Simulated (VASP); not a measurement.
Here is a VASP 6.6.1 calculation.

INCAR

```
ALGO = Normal ; EDIFF = 1E-6
EDIFFG = -0.01 ; ENCUT = 600
GGA = PS ; IBRION = 2
ISIF = 3 ; ISMEAR = 0
LASPH = True ; LCHARG = False
LREAL = False ; LWAVE = False
NELM = 60 ; NSW = 65
PREC = Accurate ; SIGMA = 0.1
```

The input KPOINTS:

```
k-points
0
Gamma
  12 12 7
```

File POSCAR:

```
TiB
1.0
    3.8296272382      0.0000000000      0.0000000000
   -1.9148136191      3.3165544753      0.0000000000
    0.0000000000      0.0000000000      6.6195627010
Ti B
3 3
Direct
    0.0000000000      0.0000000000      0.0000000000
    0.3333333333      0.6666666667      0.3333333333
    0.6666666667      0.3333333333      0.6666666667
    0.0000000000      0.0000000000      0.2500000000
    0.3333333333      0.6666666667      0.5833333333
    0.6666666667      0.3333333333      0.9166666667
```

Potentials or basis: VASP PAW PBE potentials, release 64 (Ti_sv, B).

The run is started by

```bash
$ cat potpaw_PBE.64/Ti_sv/POTCAR potpaw_PBE.64/B/POTCAR > POTCAR
$ mpirun -np 1 vasp_std > vasp.out
```

Task: What does it give for the band gap on the k mesh?

Result: Zero (an odd number of electrons rules out a gap without spin polarisation).

Task: Predict the space group after relaxing (to 0.1 Å).

Result: Fm-3m (No. 225).

Task: Predict the relaxed volume.

Result: 11.32 Å³/atom.

The path:
| step | energy change (eV) | largest force (eV/Å) | pressure (GPa) | volume (Å³) |
| --- | --- | --- | --- | --- |
| 1 | 0.0000 | 9.3933 | 21.38 | 84.08 |
| 3 | -3.6278 | 0.9871 | -18.44 | 104.71 |
| 5 | -4.8864 | 0.3730 | -13.86 | 94.02 |
| 7 | -5.2547 | 0.8155 | -10.16 | 90.60 |
| 9 | -6.1297 | 1.4438 | -2.24 | 81.39 |
| 11 | -6.9950 | 2.5967 | 25.29 | 65.10 |
| 13 | -7.9425 | 2.1974 | 40.53 | 57.02 |
| 15 | -9.7718 | 0.3107 | -4.49 | 66.52 |
| 17 | -9.8543 | 0.2728 | -2.50 | 65.98 |
| 19 | -10.2256 | 0.2017 | 12.23 | 62.74 |
| 21 | -10.4099 | 0.4589 | 6.30 | 65.03 |
| 23 | -10.4538 | 0.4804 | 2.87 | 66.28 |
| 25 | -10.5223 | 0.2113 | -1.77 | 67.74 |
| 27 | -10.5603 | 0.0386 | 1.33 | 66.67 |
| 29 | -10.5952 | 0.2085 | -2.27 | 68.29 |
| 31 | -10.6021 | 0.2998 | -3.33 | 68.86 |
| 33 | -10.6507 | 0.4941 | -2.92 | 68.97 |
| 35 | -10.5880 | 1.6067 | 0.79 | 68.37 |
| 37 | -10.7384 | 0.9737 | -1.57 | 68.81 |
| 39 | -10.7884 | 0.9543 | 1.71 | 67.52 |
| 41 | -10.8871 | 0.8078 | -0.23 | 68.18 |
| 43 | -10.9878 | 0.0096 | -0.67 | 68.14 |
| 45 | -10.9886 | 0.0120 | -0.19 | 67.96 |
| 47 | -10.9894 | 0.0088 | 0.23 | 67.81 |
| 49 | -10.9901 | 0.0168 | -0.09 | 67.94 |
| 51 | -10.9902 | 0.0036 | -0.07 | 67.90 |

Caveat: the volume moved by over 15 % at a fixed basis, so the end points are rough; the PAW data sets were made with another functional, which shifts forces and pressure a little.

Time and hardware: the PBEsol cell relaxation behind this (6 atoms in its input) took 95 min of wall time on one MPI rank of Intel Xeon 6975P-C (Granite Rapids). The host was shared with other jobs.
